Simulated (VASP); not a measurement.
Set up this calculation in VASP 6.6.1, as the native input.

- Task: single point
- Functional: PBE
- Potentials or basis: VASP PAW PBE potentials, release 64 (Mg, O)
- Cutoff: 520 eV
- k mesh: 10 × 10 × 10
- Occupations: gaussian, width 0.02 eV
- Spin: no spin polarisation
- Dipole correction: no
- k mesh for the DOS: 15 × 15 × 15
- Occupations for the DOS: tetrahedron
- Further INCAR settings: ALGO = Normal; EDIFF = 1e-06; NBANDS = 11

MgO:

```
Mg O
1.0
     0.00000    2.12685    2.12685
     2.12685    0.00000    2.12685
     2.12685    2.12685    0.00000
Mg O
1 1
Direct
  0.00000 0.00000 0.00000
  0.50000 0.50000 0.50000
```

The input as run:

POSCAR

```
MgO
1.0
    0.0000000000      2.1268522619      2.1268522619
    2.1268522619      0.0000000000      2.1268522619
    2.1268522619      2.1268522619      0.0000000000
Mg O
1 1
Direct
    0.0000000000      0.0000000000      0.0000000000
    0.5000000000      0.5000000000      0.5000000000
```

INCAR.step1

```
PREC = Accurate
ENCUT = 520
EDIFF = 1E-6
ISMEAR = 0
SIGMA = 0.02
LREAL = F
LASPH = T
NELM = 120
ALGO = Normal
ISIF = 2
LWAVE = F
LCHARG = T
GGA = PE
NBANDS = 11
GGA_COMPAT = F
NEDOS = 2001
LORBIT = 11
```

KPOINTS.step1

```
Automatic mesh
0
Gamma
  10 10 10
```

INCAR.step2

```
PREC = Accurate
ENCUT = 520
EDIFF = 1E-6
ISMEAR = -5
SIGMA = 0.02
LREAL = F
LASPH = T
NELM = 120
ALGO = Normal
ISIF = 2
LWAVE = F
LCHARG = F
GGA = PE
LORBIT = 10
NBANDS = 11
NEDOS = 2001
ICHARG = 11
GGA_COMPAT = F
```

KPOINTS.step2

```
Automatic mesh
0
Gamma
  15 15 15
```

Potentials or basis: VASP PAW PBE potentials, release 64 (Mg, O).

Run with:

```sh
$ cat potpaw_PBE.64/Mg/POTCAR potpaw_PBE.64/O/POTCAR > POTCAR
$ cp INCAR.step1 INCAR
$ cp KPOINTS.step1 KPOINTS
$ mpirun -np 1 vasp_std > vasp.out
$ cp INCAR.step2 INCAR
$ cp KPOINTS.step2 KPOINTS
$ mpirun -np 1 vasp_std > vasp.out
```

Results of the run:

```yaml
Valence_electrons_inside_the_program's_atomic_spheres: Mg 0.39; O 5.08
```

Wall time 24 s on 1 thread of Intel Xeon 8481C, with other jobs on the host, peak memory 0.15 GiB.
